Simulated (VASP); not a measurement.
A run of VASP 6.6.1 is set up as follows.

File POSCAR:

```
WS2
1.0
    3.1877839146      0.0000000029      0.0000000000
   -1.5938919598      2.7607018504      0.0000000000
    0.0000000000      0.0000000000     14.8766801310
W S
2 4
Direct
    0.3333333333      0.6666666667      0.2500000000
    0.6666666667      0.3333333333      0.7500000000
    0.3333333333      0.6666666667      0.6443923921
    0.6666666667      0.3333333333      0.1443923921
    0.3333333333      0.6666666667      0.8556076079
    0.6666666667      0.3333333333      0.3556076079
```

The input INCAR.step1:

```
SYSTEM = WS2
PREC = Accurate
ENCUT = 520
EDIFF = 1E-5
ISMEAR = 0
SIGMA = 0.01
LREAL = .False.
LASPH = .True.
NELM = 80
ALGO = Normal
ISIF = 2
LWAVE = .True.
GGA = PE
NBANDS = 35
KPAR = 4
```

Contents of INCAR.step2:

```
SYSTEM = WS2
PREC = Accurate
ENCUT = 520
EDIFF = 1E-6
ISMEAR = 0
SIGMA = 0.01
LREAL = .False.
LASPH = .True.
NELM = 80
ALGO = Normal
ISIF = 2
LWAVE = .False.
LCHARG = .True.
GGA = PE
LHFCALC = .True.
HFSCREEN = 0.2079
PRECFOCK = Fast
LVHAR = .True.
ISTART = 1
NBANDS = 35
KPAR = 4
```

The input KPOINTS:

```
regular mesh
0
Gamma
  6 6 2
  0 0 0
```

Potentials or basis: VASP PAW PBE potentials, release 64 (W_sv, S).

Command:

```bash
$ cat potpaw_PBE.64/W_sv/POTCAR potpaw_PBE.64/S/POTCAR > POTCAR
$ cp INCAR.step1 INCAR
$ mpirun -np 4 vasp_std > vasp.out
$ cp INCAR.step2 INCAR
$ mpirun -np 4 vasp_std > vasp.out
```

Task: What does it give for the band gap on the k mesh?

Result: 2.15 eV (least direct gap 2.28 eV).

Task: Predict the pressure.

Result: -4.1 GPa.

Task: Estimate the largest force.

Result: 0.545 eV/Å.

Stress tensor (GPa, compression positive):
```
-4.06  0.00  0.00
 0.00 -4.06  0.00
 0.00  0.00 -4.29
```

Caveat: the cell stands under tension; the PAW data sets were made with another functional, which shifts forces and pressure a little; spin-orbit coupling is left out, which moves the levels of the heavy elements; this functional lacks dispersion, which binds layers or chains, so the pressure and a relaxed spacing across them are unreliable. A k mesh can miss the band edges.

Run time: the HSE06 single point behind this (6 atoms in its input) needed 21 min on 4 MPI ranks of Intel Xeon Platinum 8488C (Sapphire Rapids). The host was shared, so the time is rough.
